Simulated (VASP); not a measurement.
# Ta5Ti3 (Amm2) in VASP: single point with PBE

Aim: the single point of Ta5Ti3 with PBE.

All numbers are computed with VASP 6.6.1; they aren't measurements. Logs are shortened: lines on timing, memory, paths and dates and some standing lists are left out, and cuts for length are marked.

### Step 1. The cell of the first run

It takes space group Amm2 (No. 38, orthorhombic). The conventional cell has a = 18.283 Å, b = 3.309 Å, c = 4.743 Å, α = 90.00°, β = 90.00°, γ = 90.00°. Ti (site symmetry mm2) has 14 Ti at 2.81 to 3.63 Å within 3.7 Å. Within 3.7 Å of Ti (site symmetry m) lie 10 Ti at 2.81 to 3.63 Å and 4 Ta at 2.82 to 3.58 Å. Ta (site symmetry m) has 4 Ti at 2.82 to 3.58 Å and 10 Ta at 2.87 to 3.33 Å within 3.7 Å. Within 3.8 Å of Ta (site symmetry m) lie 14 Ta at 2.87 to 3.34 Å. Within 3.8 Å of Ta (site symmetry mm2) lie 14 Ta at 2.87 to 3.34 Å.

### Step 2. Single point, PBE

Contents of INCAR:

```
PREC = Accurate
ENCUT = 520
EDIFF = 1E-6
ISMEAR = 0
SIGMA = 0.1
LREAL = F
LASPH = T
NELM = 80
ALGO = Fast
ISIF = 2
LWAVE = F
LCHARG = F
GGA = PE
NBANDS = 56
```

Contents of KPOINTS:

```
Automatic mesh
0
Gamma
  2 12 12
```

Contents of POSCAR:

```
Ta5Ti3
1.0
   18.2826065736      0.0000000000      0.0000000000
    0.0000000000      1.6546718419      2.3713010670
    0.0000000000     -1.6546718419      2.3713010670
Ti Ta
3 5
Direct
    0.0000000000      0.0365762121      0.0365762121
    0.1215132899      0.4310855132      0.4310855132
    0.8784867101      0.4310855132      0.4310855132
    0.2440773879      0.0201837608      0.0201837608
    0.7559226121      0.0201837608      0.0201837608
    0.6279441785      0.5197522073      0.5197522073
    0.5000000000      0.0231026969      0.0231026969
    0.3720558215      0.5197522073      0.5197522073
```

Potentials or basis: VASP PAW PBE potentials, release 64 (Ti_sv, Ta_pv).

The run is started by

```
cat potpaw_PBE.64/Ti_sv/POTCAR potpaw_PBE.64/Ta_pv/POTCAR > POTCAR
mpirun -np 1 vasp_std > vasp.out
```

OUTCAR:

```text
PREC = Accurate
   ENCUT = 520
   EDIFF = 1E-6
   ISMEAR = 0
   LREAL = F
   LASPH = T
   NELM = 80
   ISIF = 2
   GGA = PE

 ion  position               nearest neighbor table
   1  0.000  0.037  0.037-   2 2.81   3 2.81   2 2.81   3 2.81   2 2.90   3 2.90
   2  0.122  0.431  0.431-   1 2.81   1 2.81   4 2.82   4 2.82   1 2.90   4 2.97
   3  0.878  0.431  0.431-   1 2.81   1 2.81   5 2.82   5 2.82   1 2.90   5 2.97
   4  0.244  0.020  0.020-   2 2.82   2 2.82   8 2.87   8 2.87   2 2.97   8 3.33   8 3.33
   5  0.756  0.020  0.020-   3 2.82   3 2.82   6 2.87   6 2.87   3 2.97   6 3.33   6 3.33
   6  0.628  0.520  0.520-   7 2.87   7 2.87   5 2.87   5 2.87   7 3.32   5 3.33   5 3.33   7 3.34

   7  0.500  0.023  0.023-   6 2.87   8 2.87   6 2.87   8 2.87   6 3.32   8 3.32   6 3.34   8 3.34

   8  0.372  0.520  0.520-   7 2.87   7 2.87   4 2.87   4 2.87   7 3.32   4 3.33   4 3.33   7 3.34

  LATTYP: Found a base centered orthorhombic cell.
 ALAT       =     3.3093436838
 B/A-ratio  =     1.4330944704
 C/A-ratio  =     5.5245415165

  Lattice vectors:

 A1 = (   0.0000000000,   1.6546718419,  -2.3713010670)
 A2 = (   0.0000000000,   1.6546718419,   2.3713010670)
 A3 = (  18.2826065736,   0.0000000000,   0.0000000000)

Analysis of symmetry for initial positions (statically):
=====================================================================
 Subroutine PRICEL returns:
 Original cell was already a primitive cell.

 Routine SETGRP: Setting up the symmetry group for a
 base centered orthorhombic supercell.

 Subroutine GETGRP returns: Found  4 space group operations
 (whereof  4 operations were pure point group operations)
 out of a pool of  8 trial point group operations.

The static configuration has the point symmetry C_2v.

Analysis of symmetry for dynamics (positions and initial velocities):
=====================================================================
 Subroutine PRICEL returns:
 Original cell was already a primitive cell.

 Routine SETGRP: Setting up the symmetry group for a
 base centered orthorhombic supercell.

 Subroutine GETGRP returns: Found  4 space group operations
 (whereof  4 operations were pure point group operations)
 out of a pool of  8 trial point group operations.

The dynamic configuration has the point symmetry C_2v.

 Subroutine INISYM returns: Found  4 space group operations
 (whereof  4 operations are pure point group operations),
 and found     1 'primitive' translations

----------------------------------------------------------------------------------------

[... 107 lines left out ...]
   NSW    =      0    number of steps for IOM
   IBRION =     -1    ionic relax: 0-MD 1-quasi-New 2-CG
   NFREE  =      0    steps in history (QN), initial steepest desc. (CG)
   ISIF   =      2    stress and relaxation
   ISYM   =      2    0-nonsym 1-usesym 2-fastsym
   POTIM  = 0.5000    time-step for ionic-motion
   TEBEG  =    0.0;   TEEND  =   0.0 temperature during run
   PSTRESS=    0.0 pullay stress
   NELECT =      91.0000    total number of electrons
   NUPDOWN=      -1.0000    fix difference up-down
   EMIN   =  10.00;   EMAX   =-10.00  energy-range for DOS
   EFERMI =   0.00;   METHOD = LEGACY
   ISMEAR =     0;   SIGMA  =   0.10  broadening in eV -4-tet -1-fermi 0-gaus
   EFERMI_NEDOS =   21; number of points for ismear=-14 and -15
   IALGO  =     68    algorithm
   IMIX   =      4    mixing-type and parameters
     AMIX     =   0.40;   BMIX     =  1.00
     AMIX_MAG =   1.60;   BMIX_MAG =  1.00
  volume/ion in A,a.u.               =      17.93       121.02
  Fermi-wavevector in a.u.,A,eV,Ry     =   1.406586  2.658063 26.918925  1.978485
  Thomas-Fermi vector in A             =   2.528932
   LORBIT       =      0    0 simple, 1 ext, 2 COOP (PROOUT), +10 PAW based schemes
   GGA     = PE    functional components
   LHFCALC =     F    Hartree Fock is set to
   AEXX    =    0.0000 exact exchange contribution
   IVDW    =     0    specifies the selected vdW correction
   LEPSILON=     F    determine dielectric tensor
   LRPA    =     F    only Hartree local field effects (RPA)
 non-spin polarized calculation
 RMM-DIIS sequential band-by-band and
 Gauss-broadening in eV      SIGMA  =   0.10
  energy-cutoff  :      520.00
  volume of cell :      143.47
 maximum number of plane-waves:      3898
 NGX is ok and might be reduce to   140

 number of electron      90.9999987 magnetization

 Free energy of the ion-electron system (eV)
  ---------------------------------------------------
  ext. energy  EPLUGINS =         0.00000000
  ---------------------------------------------------
  free energy    TOTEN  =       -82.37326764 eV

  energy without entropy =      -82.31779850  energy(sigma->0) =      -82.34553307

 E-fermi :   6.3826     XC(G=0): -12.1643

 val. band max:        6.3791824568   @ k =   0.5000   0.0833   0.0000
 cond. band min:       6.3829975148   @ k =   0.5000   0.1667   0.1667
 fundamental gap:      0.0038150580
 Fermi energy:         6.3825585853

 k-point     1 :       0.0000    0.0000    0.0000
  band No.  band energies     occupation
      1     -50.1924      2.00000
      2     -50.1403      2.00000
      3     -50.0790      2.00000
      4     -27.8394      2.00000
      5     -27.7069      2.00000
      6     -27.4426      2.00000
[... 1405 lines left out ...]
     55       9.1308      0.00000
     56       9.4994      0.00000

 [... further k-points ...]
[... 5 lines left out ...]
  --------------------------------------------------------------------------------------
  -------------------------------------------------------------------------------------
  Total       -0.0462598     -0.0422795     -0.0440692      0.0000000      0.0000000      0.0000000
  in kB       -0.5165917     -0.4721435     -0.4921290      0.0000000      0.0000000      0.0000000
  external PRESSURE =      -0.4936214 kB  Pullay stress =       0.0000000 kB

 VOLUME and BASIS-vectors are now :
 -----------------------------------------------------------------------------
  energy-cutoff  :      520.00
  volume of cell :      143.47
      direct lattice vectors                 reciprocal lattice vectors
    18.282606574  0.000000000  0.000000000     0.054696796  0.000000000  0.000000000
     0.000000000  1.654671842  2.371301067     0.000000000  0.302174720  0.210854711
     0.000000000 -1.654671842  2.371301067     0.000000000 -0.302174720  0.210854711

 POSITION                                       TOTAL-FORCE (eV/Angst)
 -----------------------------------------------------------------------------------
      0.00000      0.00000      0.17347         0.000000      0.000000      0.003807
      2.22158      0.00000      2.04447        -0.006061      0.000000     -0.003235
     16.06103      0.00000      2.04447         0.006061      0.000000     -0.003235
      4.46237      0.00000      0.09572        -0.009862      0.000000      0.001346
     13.82024      0.00000      0.09572         0.009862      0.000000      0.001346
     11.48046      0.00000      2.46498         0.000605      0.000000     -0.000018
      9.14130      0.00000      0.10957         0.000000      0.000000      0.000007
      6.80215      0.00000      2.46498        -0.000605      0.000000     -0.000018
 -----------------------------------------------------------------------------------
    total drift:                                0.000000     -0.000000      0.000519

  FREE ENERGIE OF THE ION-ELECTRON SYSTEM (eV)
  ---------------------------------------------------
  free  energy   TOTEN  =       -82.3732676353 eV

  energy  without entropy=      -82.3177985011  energy(sigma->0) =      -82.34553307
```

OSZICAR:

```text
N       E                     dE             d eps       ncg     rms          rms(c)
DAV:   1     0.115784120999E+04    0.11578E+04   -0.46624E+04  9632   0.184E+03
DAV:   2     0.257819184650E+02   -0.11321E+04   -0.11075E+04  9672   0.578E+02
DAV:   3    -0.771380113626E+02   -0.10292E+03   -0.96817E+02 14088   0.147E+02
[... 30 lines left out ...]
RMM:  34    -0.823732631059E+02   -0.17470E-05   -0.22364E-05 11731   0.128E-02    0.708E-04
RMM:  35    -0.823732648477E+02   -0.17418E-05   -0.19849E-05  9871   0.109E-02    0.334E-04
RMM:  36    -0.823732659462E+02   -0.10986E-05   -0.13103E-05  9277   0.973E-03    0.587E-04
RMM:  37    -0.823732669675E+02   -0.10213E-05   -0.12096E-05  9305   0.913E-03    0.614E-04
RMM:  38    -0.823732676353E+02   -0.66785E-06   -0.82437E-06  8818   0.837E-03
   1 F= -.82373268E+02 E0= -.82345533E+02  d E =-.554691E-01
```

stdout:

```text
POSCAR found type information on POSCAR TiTa
 POSCAR found :  2 types and       8 ions
 scaLAPACK will be used
 LDA part: xc-table for (Slater+PW92), standard interpolation
 POSCAR, INCAR and KPOINTS ok, starting setup
 FFT: planning ... GRIDC
 FFT: planning ... GRID_SOFT
 FFT: planning ... GRID
 WAVECAR not read
 entering main loop
WARNING in EDDRMM: call to ZHEGV failed, returncode =   8  4     13
WARNING in EDDRMM: call to ZHEGV failed, returncode =   8  4     10
WARNING in EDDRMM: call to ZHEGV failed, returncode =   8  4     20
WARNING in EDDRMM: call to ZHEGV failed, returncode =   8  4     48
WARNING in EDDRMM: call to ZHEGV failed, returncode =   8  4      9
WARNING in EDDRMM: call to ZHEGV failed, returncode =   8  4     35
WARNING in EDDRMM: call to ZHEGV failed, returncode =   8  4     25
WARNING in EDDRMM: call to ZHEGV failed, returncode =   8  4     10
WARNING in EDDRMM: call to ZHEGV failed, returncode =   8  4     22
WARNING in EDDRMM: call to ZHEGV failed, returncode =   6  3     48
[... 6 lines left out ...]
WARNING in EDDRMM: call to ZHEGV failed, returncode =   8  4     36
WARNING in EDDRMM: call to ZHEGV failed, returncode =   8  4     48
WARNING in EDDRMM: call to ZHEGV failed, returncode =   6  3     33
WARNING in EDDRMM: call to ZHEGV failed, returncode =   8  4     24
WARNING in EDDRMM: call to ZHEGV failed, returncode =   8  4     39
WARNING in EDDRMM: call to ZHEGV failed, returncode =   6  3     27
WARNING in EDDRMM: call to ZHEGV failed, returncode =   8  4     10
WARNING in EDDRMM: call to ZHEGV failed, returncode =   8  4     38
WARNING in EDDRMM: call to ZHEGV failed, returncode =   8  4     43
WARNING in EDDRMM: call to ZHEGV failed, returncode =   6  3     35
```

Run time: 43 min. Hardware: 1 thread of Intel Xeon 8259CL, shared host; peak memory 0.64 GiB.

What came out:

```yaml
Free_energy: -82.3733 eV
Pressure: 0.0 GPa
Largest_force: 0.010 eV/Å
Band_gap_on_the_k_mesh: zero (an odd number of electrons rules out a gap without spin polarisation)
```

Forces on the atoms (eV/Å):
```
Ti   0.000  0.000  0.004
Ti  -0.006  0.000 -0.003
Ti   0.006  0.000 -0.003
Ta  -0.010  0.000  0.001
Ta   0.010  0.000  0.001
Ta   0.001  0.000  0.000
Ta   0.000  0.000  0.000
Ta  -0.001  0.000  0.000
```

Caveat: spin-orbit coupling is left out, which moves the levels of the heavy elements.
